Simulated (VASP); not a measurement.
# AlAs (F-43m) in VASP: vibrations by perturbation theory with PBE

Aim: the vibrations by perturbation theory of AlAs with PBE.

Program: VASP 6.6.1. These are calculated values, not measurements. Logs are shortened: lines on timing, memory, paths and dates and some standing lists are left out, and cuts for length are marked.

### 1 The cell of the first run

It takes space group F-43m (No. 216, cubic). The conventional cell has a = 5.661 Å, b = 5.661 Å, c = 5.661 Å, α = 90.00°, β = 90.00°, γ = 90.00°. Within 3.2 Å of Al (site symmetry -43m) lie 4 As at 2.45 Å. Within 3.2 Å of As (site symmetry -43m) lie 4 Al at 2.45 Å.

### 2 Vibrations by perturbation theory, PBE

Contents of INCAR:

```
PREC = Accurate ; ENCUT = 500
EDIFF = 1E-8 ; ISMEAR = 0
SIGMA = 0.01 ; LREAL = False
LASPH = True ; NELM = 120
ALGO = Normal ; ISIF = 2
LWAVE = False ; LCHARG = False
GGA = PE ; NBANDS = 11
IBRION = 8 ; NSW = 1
LEPSILON = True ; GGA_COMPAT = False
```

Contents of KPOINTS:

```
regular mesh
0
Gamma
  8 8 8
```

Contents of POSCAR:

```
AlAs
1.0
    0.0000000000      2.8304000000      2.8304000000
    2.8304000000      0.0000000000      2.8304000000
    2.8304000000      2.8304000000      0.0000000000
Al As
1 1
Direct
    0.0000000000      0.0000000000      0.0000000000
    0.2500000000      0.2500000000      0.2500000000
```

Potentials or basis: VASP PAW PBE potentials, release 64 (Al, As).

Command:

```bash
$ cat potpaw_PBE.64/Al/POTCAR potpaw_PBE.64/As/POTCAR > POTCAR
$ mpirun -np 1 vasp_std > vasp.out
```

OUTCAR:

```text
PREC = Accurate
   ENCUT = 500
   EDIFF = 1E-8
   ISMEAR = 0
   LREAL = False
   LASPH = True
   NELM = 120
   ISIF = 2
   GGA = PE
   IBRION = 8
   NSW = 1
   LEPSILON = True

 ion  position               nearest neighbor table
   1  0.000  0.000  0.000-   2 2.45   2 2.45   2 2.45   2 2.45
   2  0.250  0.250  0.250-   1 2.45   1 2.45   1 2.45   1 2.45

  LATTYP: Found a face centered cubic cell.
 ALAT       =     5.6608000000

  Lattice vectors:

 A1 = (   0.0000000000,   2.8304000000,   2.8304000000)
 A2 = (   2.8304000000,   0.0000000000,   2.8304000000)
 A3 = (   2.8304000000,   2.8304000000,   0.0000000000)

Analysis of symmetry for initial positions (statically):
=====================================================================
 Subroutine PRICEL returns:
 Original cell was already a primitive cell.

 Routine SETGRP: Setting up the symmetry group for a
 face centered cubic supercell.

 Subroutine GETGRP returns: Found 24 space group operations
 (whereof 24 operations were pure point group operations)
 out of a pool of 48 trial point group operations.

The static configuration has the point symmetry T_d .

Analysis of symmetry for dynamics (positions and initial velocities):
=====================================================================
 Subroutine PRICEL returns:
 Original cell was already a primitive cell.

 Routine SETGRP: Setting up the symmetry group for a
 face centered cubic supercell.

 Subroutine GETGRP returns: Found 24 space group operations
 (whereof 24 operations were pure point group operations)
 out of a pool of 48 trial point group operations.

The dynamic configuration has the point symmetry T_d .

 Subroutine INISYM returns: Found 24 space group operations
 (whereof 24 operations are pure point group operations),
 and found     1 'primitive' translations

----------------------------------------------------------------------------------------

                                     Primitive cell

  volume of cell :      45.3496

  direct lattice vectors                    reciprocal lattice vectors
     0.000000000  2.830400000  2.830400000    -0.176653477  0.176653477  0.176653477
     2.830400000  0.000000000  2.830400000     0.176653477 -0.176653477  0.176653477
     2.830400000  2.830400000  0.000000000     0.176653477  0.176653477 -0.176653477

  length of vectors
     4.002790067  4.002790067  4.002790067     0.305972797  0.305972797  0.305972797

  position of ions in fractional coordinates (direct lattice)
     0.000000000  0.000000000  0.000000000
     0.250000000  0.250000000  0.250000000

  ion indices of the primitive-cell ions
   primitive index   ion index
                 1           1
                 2           2

----------------------------------------------------------------------------------------

 KPOINTS: regular mesh

Automatic generation of k-mesh.
 Grid dimensions read from file:
 generate k-points for:    8    8    8

 Generating k-lattice:

  Cartesian coordinates                     Fractional coordinates (reciprocal lattice)
    -0.022081685  0.022081685  0.022081685     0.125000000  0.000000000  0.000000000
     0.022081685 -0.022081685  0.022081685     0.000000000  0.125000000  0.000000000
     0.022081685  0.022081685 -0.022081685     0.000000000  0.000000000  0.125000000

  Length of vectors
     0.038246600  0.038246600  0.038246600

[... 481 lines left out ...]
  free energy    TOTEN  =        -1.21429009 eV

  energy without entropy =       -1.21429009

------------------------ aborting loop because EDIFF is reached ----------------------------------------

--------------------------------------- Ionic step        2  -------------------------------------------

------------------------ aborting loop because EDIFF is reached ----------------------------------------

--------------------------------------- Ionic step        3  -------------------------------------------

------------------------ aborting loop because EDIFF is reached ----------------------------------------

 PIEZOELECTRIC TENSOR FIELD DIRECTION 3  (e Angst)
 -----------------------------------------------------------------------------
    -0.00062 -1.87730  0.00000           (  0.00000  0.04625  0.00000)
    -1.87730 -0.00062  0.00000           (  0.04625  0.00000  0.00000)
     0.00000  0.00000 -0.00033           (  0.00000  0.00000  0.00000)

 PIEZOELECTRIC TENSOR FIELD DIRECTION 3  (C/m^2)
 -----------------------------------------------------------------------------
    -0.00022 -0.66324  0.00000
    -0.66324 -0.00022  0.00000
     0.00000  0.00000 -0.00012

--------------------------------------- Ionic step        4  -------------------------------------------

------------------------ aborting loop because EDIFF is reached ----------------------------------------

[... ionic steps 5 to 6 ...]

--------------------------------------- Ionic step        7  -------------------------------------------

 Free energy of the ion-electron system (eV)
  ---------------------------------------------------
  ---------------------------------------------------
  free energy    TOTEN  =        -0.04555532 eV

  energy without entropy =       -0.04555532

------------------------ aborting loop because EDIFF is reached ----------------------------------------

 INTERNAL STRAIN TENSOR  FOR ION    2  DIRECTION 1   (eV/Angst):
 -----------------------------------------------------------------------------
     0.00348  0.00000  0.00000
     0.00000  0.00032 -8.30263
     0.00000 -8.30263  0.00032

 MACROSCOPIC STATIC DIELECTRIC TENSOR (including local field effects in DFT)
 ------------------------------------------------------
           9.776944     0.000000     0.000000
           0.000000     9.776944     0.000000
          -0.000000     0.000000     9.776944
 ------------------------------------------------------

 PIEZOELECTRIC TENSOR (including local field effects)  for field in x, y, z        (e  Angst)
          XX          YY          ZZ          XY          YZ          ZX
  --------------------------------------------------------------------------------
  x     0.00000     0.00000     0.00000     0.00000    -1.88211     0.00000
  y    -0.00000     0.00000    -0.00000     0.00000     0.00000    -1.88211
  z     0.00000     0.00000     0.00000    -1.88211     0.00000     0.00000

 PIEZOELECTRIC TENSOR (including local field effects)  for field in x, y, z        (C/m^2)
          XX          YY          ZZ          XY          YZ          ZX
  --------------------------------------------------------------------------------
  x     0.00000     0.00000     0.00000     0.00000    -0.66494     0.00000
  y    -0.00000     0.00000    -0.00000     0.00000     0.00000    -0.66494
  z     0.00000     0.00000     0.00000    -0.66494     0.00000     0.00000

 BORN EFFECTIVE CHARGES (including local field effects) (in |e|, cummulative output)
 ---------------------------------------------------------------------------------
 ion    1
    1     2.14371     0.00000     0.00000
    2     0.00000     2.14371    -0.00000
    3     0.00000     0.00000     2.14371
 ion    2
    1    -2.14371    -0.00000    -0.00000
    2     0.00000    -2.14371     0.00000
    3    -0.00000     0.00000    -2.14371

 INTERNAL STRAIN TENSOR FOR ION    2 for displacements in x,y,z  (eV/Angst):
          X           Y           Z          XY          YZ          ZX
  --------------------------------------------------------------------------------
  x     0.00000     0.00000     0.00000     0.00000    -8.30263     0.00000
  y    -0.00000     0.00000    -0.00000     0.00000     0.00000    -8.30263
  z     0.00000     0.00000     0.00000    -8.30263     0.00000     0.00000

 SECOND DERIVATIVES (NOT SYMMETRIZED)
 ------------------------------------
               1X          1Y          1Z          2X          2Y          2Z
  1X    -9.519901    0.000000    0.000000    9.519901    0.000000    0.000000
  1Y     0.000000   -9.519901    0.000000    0.000000    9.519901    0.000000
  1Z     0.000000    0.000000   -9.519901    0.000000    0.000000    9.519901
  2X     9.521704    0.000000    0.000000   -9.521704    0.000000    0.000000
  2Y     0.000000    9.521704    0.000000    0.000000   -9.521704    0.000000
  2Z     0.000000    0.000000    9.521704    0.000000    0.000000   -9.521704

 Eigenvectors and eigenvalues of the dynamical matrix
 ----------------------------------------------------

   1 f  =   10.830228 THz    68.048331 2PiTHz  361.257529 cm-1    44.790205 meV
             X         Y         Z           dx          dy          dz
      0.000000  0.000000  0.000000    -0.171646   -0.840077    0.000000
      1.415200  1.415200  1.415200     0.103015    0.504179   -0.000000
[... 21 lines left out ...]
   6 f/i=    0.000452 THz     0.002843 2PiTHz    0.015092 cm-1     0.001871 meV
             X         Y         Z           dx          dy          dz
      0.000000  0.000000  0.000000    -0.085210   -0.492092   -0.124069
      1.415200  1.415200  1.415200    -0.141980   -0.819937   -0.206728

--------------------------------------------------------------------------------------------------------

 MACROSCOPIC STATIC DIELECTRIC TENSOR IONIC CONTRIBUTION
 ------------------------------------------------------
           1.925970     0.000000     0.000000
           0.000000     1.925970    -0.000000
           0.000000    -0.000000     1.925970
 ------------------------------------------------------

 ELASTIC MODULI CONTR FROM IONIC RELAXATION (kBar)
 Direction    XX          YY          ZZ          XY          YZ          ZX
 --------------------------------------------------------------------------------
 XX          -0.0000     -0.0000     -0.0000     -0.0000      0.0000      0.0000
 YY          -0.0000     -0.0000     -0.0000     -0.0000     -0.0000      0.0000
 ZZ          -0.0000     -0.0000     -0.0000      0.0000     -0.0000      0.0000
 XY          -0.0000     -0.0000      0.0000   -252.8037      0.0000      0.0000
 YZ           0.0000     -0.0000     -0.0000      0.0000   -252.8037      0.0000
 ZX           0.0000      0.0000      0.0000      0.0000      0.0000   -252.8037
 --------------------------------------------------------------------------------

 PIEZOELECTRIC TENSOR IONIC CONTR  for field in x, y, z        (C/m^2)
          XX          YY          ZZ          XY          YZ          ZX
  --------------------------------------------------------------------------------
  x    -0.00000     0.00000     0.00000     0.00000     0.65658     0.00000
  y    -0.00000    -0.00000    -0.00000    -0.00000     0.00000     0.65658
  z     0.00000     0.00000     0.00000     0.65658     0.00000     0.00000
```

Run time: 6.3 min. Hardware: 1 thread of Intel Xeon 8259CL, shared host; peak memory 0.27 GiB.

What came out:

```yaml
Electronic_dielectric_tensor_diagonal: 9.78
Born_charges_mean_of_the_diagonal: Al +2.14; As -2.14 e
Highest_phonon_frequency_at_Γ_LO-TO_splitting_left_out: 361 cm⁻¹
```

Phonon frequencies in cm⁻¹ (negative: imaginary):
```csv
q point,frequencies
"(0.000, 0.000, 0.000)",0 0 0 361 361 361
```

Electronic dielectric tensor:
```
9.78 0.00 0.00
0.00 9.78 0.00
0.00 0.00 9.78
```

Born effective charge tensors (e):
atom 1, Al
```
2.14 0.00 0.00
0.00 2.14 0.00
0.00 0.00 2.14
```
atom 2, As
```
-2.14  0.00  0.00
 0.00 -2.14  0.00
 0.00  0.00 -2.14
```

Caveat: the cell stands under pressure or tension, which shifts response properties.
